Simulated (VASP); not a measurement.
Write the native input for VASP 6.6.1 that does the following.

| Property | Result |
| --- | --- |
| Task | single point |
| Functional | PBE |
| Dispersion | D3(BJ) |
| Potentials or basis | VASP PAW PBE potentials, release 64 (Ti_sv, O) |
| Cutoff | 520 eV |
| k mesh | 12 × 12 × 12 |
| Occupations | gaussian, width 0.05 eV |
| Spin | no spin polarisation |
| Hubbard terms | Ti d U = 4.0 eV |
| Dipole correction | no |
| Further INCAR settings | ALGO = Normal; EDIFF = 1e-06; NBANDS = 19 |

The structure of TiO2 lies in POSCAR:

```
TiO2
1.0
    1.4412858616      0.8321267802      4.6909424224
   -1.4412858616      0.8321267802      4.6909424224
    0.0000000000     -1.6642535604      4.6909424224
Ti O
1 2
Direct
    0.0000000000      0.0000000000      0.0000000000
    0.6017580785      0.6017580785      0.6017580785
    0.3982419215      0.3982419215      0.3982419215
```

One way to write it, as run:

INCAR

```
PREC     = Accurate       # precision mode
ENCUT    = 520            # plane-wave cutoff, eV
EDIFF    = 1E-6           # SCF threshold, eV
ISMEAR   = 0              # smearing method
SIGMA    = 0.05           # smearing width, eV
LREAL    = F              # projectors in reciprocal space
LASPH    = T              # aspherical terms in the spheres
NELM     = 150            # most SCF steps
ALGO     = Normal         # electronic algorithm
ISIF     = 2              # what is computed and relaxed
LWAVE    = F              # write WAVECAR
LCHARG   = T              # write CHGCAR
LMAXMIX  = 4              # l up to which the mixer works
LDAU     = T              # DFT+U
LDAUTYPE = 2            
LDAUL    = 2 -1           # shell
LDAUU    = 4 0            # U, eV
LDAUJ    = 0 0          
LDAUPRINT= 1            
GGA      = PE             # functional
IVDW     = 12             # dispersion correction
LELF     = T              # ELF
LVHAR    = T            
NBANDS   = 19             # bands
```

KPOINTS

```
regular mesh
0
Gamma
  12 12 12
```

Potentials or basis: VASP PAW PBE potentials, release 64 (Ti_sv, O).

Launch:

```bash
$ cat potpaw_PBE.64/Ti_sv/POTCAR potpaw_PBE.64/O/POTCAR > POTCAR
$ mpirun -np 1 vasp_std > vasp.out
```

It gave:

```json
{
 "Pressure": "35.5 GPa",
 "Largest force": "2.659 eV/Å",
 "Band gap on the k mesh": "3.40 eV (least direct gap 3.83 eV)",
 "Dispersion energy per atom": "-0.222 eV"
}
```

Caveat: the stress differs along the axes, from 24 to 41 GPa; forces of over 1 eV/Å act on the atoms, so gaps and moduli don't describe the material at rest.

It took 120 s on 1 thread of Intel(R) Xeon(R) 6975P-C (Granite Rapids) (shared host), peak memory 0.31 GiB.
